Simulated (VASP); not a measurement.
Here is a VASP 6.6.1 calculation.

POSCAR

```
C
1.0
    1.2122844359      0.6999102107      8.1422094849
   -1.2122844359      0.6999102107      8.1422094849
    0.0000000000     -1.3998204213      8.1422094849
C
4
Direct
    0.9128300000      0.9128300000      0.9128300000
    0.2461500000      0.2461500000      0.2461500000
    0.7538500000      0.7538500000      0.7538500000
    0.0871700000      0.0871700000      0.0871700000
```

Contents of INCAR.step1:

```
SYSTEM = C
PREC = Accurate
ENCUT = 520
ISMEAR = -1
SIGMA = 0.1
LREAL = .FALSE.
LASPH = .TRUE.
NELM = 80
NBANDS = 16
GGA = PE
ALGO = Normal
EDIFF = 1E-4
LWAVE = .TRUE.
LCHARG = .FALSE.
```

Contents of INCAR.step2:

```
SYSTEM = C
PREC = Accurate
ENCUT = 520
EDIFF = 1E-7
ISMEAR = -1
SIGMA = 0.1
LREAL = .FALSE.
LASPH = .TRUE.
NELM = 80
ALGO = Normal
ISIF = 2
LWAVE = .FALSE.
LCHARG = .TRUE.
METAGGA = R2SCAN
LMIXTAU = .TRUE.
LELF = .TRUE.
LVHAR = .TRUE.
NBANDS = 16
ISTART = 1
```

The input KPOINTS:

```
regular mesh
0
G
  11 11 11
  0 0 0
```

Potentials or basis: VASP PAW PBE potentials, release 64 (C).

The run is started by

```bash
$ cat potpaw_PBE.64/C/POTCAR > POTCAR
$ cp INCAR.step1 INCAR
$ mpirun -np 1 vasp_std > vasp.out
$ cp INCAR.step2 INCAR
$ mpirun -np 1 vasp_std > vasp.out
```

Predict the largest force.

0.012 eV/Å.

Predict the pressure.

10.0 GPa.

Forces on the atoms (eV/Å):
```
C    0.000  0.000  0.000
C    0.000  0.000  0.012
C    0.000  0.000 -0.012
C    0.000  0.000  0.000
```

Caveat: the stress differs along the axes, from -1 to 15 GPa; the PAW data sets were made with another functional, which shifts forces and pressure a little.

Timing: the r2SCAN single point behind this (4 atoms in its input) took 58 min on one MPI rank of Intel Xeon Platinum 8488C (Sapphire Rapids). The host was shared with other jobs.
